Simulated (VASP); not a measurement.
Set up this calculation in VASP 6.6.1, as the native input.

```
Task                   : single point
Functional             : PBE
Potentials or basis    : VASP PAW PBE potentials, release 64 (Ni, O)
Cutoff                 : 520 eV
k mesh                 : 14 × 14 × 14
Occupations            : gaussian, width 0.05 eV
Spin                   : non-collinear spin, typed start, spin-orbit coupling
Starting moments       : [[0.0, 0.0, 1.63], [0.0, 0.0, 0.0]] μB
Dipole correction      : no
Further INCAR settings : ALGO = Normal; EDIFF = 1e-06; NBANDS = 28
```

The structure of NiO lies in POSCAR:

```
NiO
1.0
    0.0105424635      2.1084927028      2.1084927028
    2.1084927028      0.0105424635      2.1084927028
    2.1190351663      2.1190351663      0.0000000000
Ni O
1 1
Direct
    0.0000000000      0.0000000000      0.0000000000
    0.5000000000      0.5000000000      0.5000000000
```

The input as run:

INCAR

```
SYSTEM = NiO
ALGO = Normal ; EDIFF = 1E-6
ENCUT = 520 ; GGA = PE
GGA_COMPAT = .FALSE. ; ISIF = 2
ISMEAR = 0 ; KPAR = 4
LASPH = .TRUE. ; LCHARG = .TRUE.
LMAXMIX = 4 ; LORBIT = 11
LORBMOM = .TRUE. ; LREAL = .FALSE.
LSORBIT = .TRUE. ; LVHAR = .TRUE.
LWAVE = .FALSE. ; MAGMOM = 0 0 1.63 0 0 0
NBANDS = 28 ; NELM = 150
PREC = Accurate ; SIGMA = 0.05
```

KPOINTS

```
k-points
0
G
  14 14 14
  0 0 0
```

Potentials or basis: VASP PAW PBE potentials, release 64 (Ni, O).

The run is started by

```bash
$ cat potpaw_PBE.64/Ni/POTCAR potpaw_PBE.64/O/POTCAR > POTCAR
$ mpirun -np 4 vasp_ncl > vasp.out
```

It gave:

```json
{"Pressure": "-0.6 GPa", "Net moment": "1.76 μB per cell", "Valence electrons inside the program's atomic spheres": "Ni 8.93; O 4.96"}
```

Caveat: a cell with one magnetic atom can't hold antiferromagnetic order, which such compounds often take.

It took 4.6 min on 4 MPI ranks on Intel(R) Xeon(R) Platinum 8259CL CPU @ 2.50GHz (Skylake/Cascade Lake) (shared host), peak memory 0.63 GiB a rank.
